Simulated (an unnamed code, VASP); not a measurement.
# Ir in VASP and in the unnamed code

INCAR

```
SYSTEM = Ir
  PREC = Accurate
  ENCUT = 500
  EDIFF = 1E-6
  ISMEAR = -1
  SIGMA = 0.1
  LREAL = .FALSE.
  LASPH = .TRUE.
  NELM = 120
  ALGO = Normal
  ISIF = 2
  LWAVE = .FALSE.
  LCHARG = .FALSE.
  GGA = CA
  NBANDS = 14
  GGA_COMPAT = .FALSE.
```

Contents of KPOINTS:

```
regular mesh
0
G
  15 15 15
  0 0 0
```

POSCAR

```
Ir
1.0
    0.0000000000      1.9060927672      1.9060927672
    1.9060927672      0.0000000000      1.9060927672
    1.9060927672      1.9060927672      0.0000000000
Ir
1
Direct
    0.0000000000      0.0000000000      0.0000000000
```

Input for the unnamed code:

```yaml
crystal:
  lattice:
    - [0.0, 1.9060927672, 1.9060927672]
    - [1.9060927672, 0.0, 1.9060927672]
    - [1.9060927672, 1.9060927672, 0.0]
  atoms:
    - { symbol: Ir, position: [0.0, 0.0, 0.0] }
hamiltonian:
  xc: lda
  pseudopotentials:
    kind: paw
    paw:
      Ir: "pseudopotentials/Ir.paw"
basis:
  ecutwfc: 420
  fft_grid_basis: typed
kpoints:
  mp_grid: { grid: [15, 15, 15], shift: [0, 0, 0] }
magnetization:
  spin_polarized: false
scf:
  occupations: { method: fermi_dirac, width: 0.1 }
  lower_state_search: "off"
output:
  stress: true
```

Alike in both runs: task single point; functional LDA; k mesh 15 × 15 × 15; occupations fermi-dirac, width 0.1 eV; no spin polarisation.

|  | VASP | unnamed code |
| --- | --- | --- |
| version | VASP 6.6.1 | unnamed code |
| potentials or method | VASP PAW LDA potentials, release 64 (Ir_sv_GW), cutoff 500 eV | plane waves (420 eV) with PAW, scalar-relativistic |
| valence electrons in the cell | 17 | 17 |

```tsv
	VASP	unnamed code	unnamed code less VASP
pressure (GPa)	-2.0	-0.3	+1.75
```

LDA's correlation is that of Perdew and Zunger in VASP and of Perdew and Wang (1992) in the unnamed code.

Neither program's run includes spin-orbit coupling.

How long it took:

|  | VASP | unnamed code |
| --- | --- | --- |
| wall time | not given | 0.66 s |
| run on | 1 core | 2 threads |
| processor | Intel Xeon Platinum 8488C (Sapphire Rapids) | Arm Neoverse V2 |
| launch command | `mpirun -np 1 vasp_std > vasp.out` | `dft run input.yaml --threads 2 --pin off --max-ram 5120MiB --backend cpu --events-out ev --progress --plain --runs-dir out` |

Each time is that of a single run on a host shared with other jobs, which can slow it. A run may also have computed things that aren't shown. The unnamed code was a development build.
